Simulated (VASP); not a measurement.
Wanted: the native input for a VASP 6.6.1 run.

| Item | Value |
| --- | --- |
| Task | single point |
| Functional | PBEsol |
| Potentials or basis | VASP PAW PBE potentials, release 64 (Cd, Te) |
| Cutoff | 500 eV |
| k mesh | 8 × 8 × 8 |
| Occupations | gaussian, width 0.05 eV |
| Spin | no spin polarisation |
| Dipole correction | no |
| Further INCAR settings | ALGO = Normal; EDIFF = 1e-06; NBANDS = 16 |

The structure of CdTe lies in POSCAR:

```
CdTe
1.0
    0.0000000000      3.2933415999      3.2933415999
    3.2446715270      0.0486700729      3.2446715270
    3.2446715270      3.2446715270      0.0486700729
Cd Te
1 1
Direct
    0.0000000000      0.0000000000      0.0000000000
    0.7500000000      0.7500000000      0.7500000000
```

This cell differs from its parent crystal: strain +0.0300 x Voigt [0, 0, 0, 1, 0, 0].

These files were run (other wordings do the same):

INCAR

```
ALGO = Normal
EDIFF = 1E-6
ENCUT = 500
GGA = PS
GGA_COMPAT = F
ISIF = 2
ISMEAR = 0
LASPH = T
LCHARG = F
LREAL = F
LWAVE = F
NBANDS = 16
NELM = 120
PREC = Accurate
SIGMA = 0.05
```

KPOINTS

```
k-points
0
Gamma
  8 8 8
```

Potentials or basis: VASP PAW PBE potentials, release 64 (Cd, Te).

Command:

```bash
$ cat potpaw_PBE.64/Cd/POTCAR potpaw_PBE.64/Te/POTCAR > POTCAR
$ mpirun -np 1 vasp_std > vasp.out
```

It gave:

```yaml
Pressure: 0.2 GPa
Largest_force: 0.177 eV/Å
Band_gap_on_the_k_mesh: 0.61 eV
```

Caveat: the cell differs from its parent crystal (strain +0.0300 x Voigt [0, 0, 0, 1, 0, 0]); the PAW data sets were made with another functional, which shifts forces and pressure a little; spin-orbit coupling is left out, which moves the levels of the heavy elements.

Wall time 2 min on 1 thread of AMD EPYC 9R45 (Zen 5), on a shared host, peak memory 0.23 GiB.
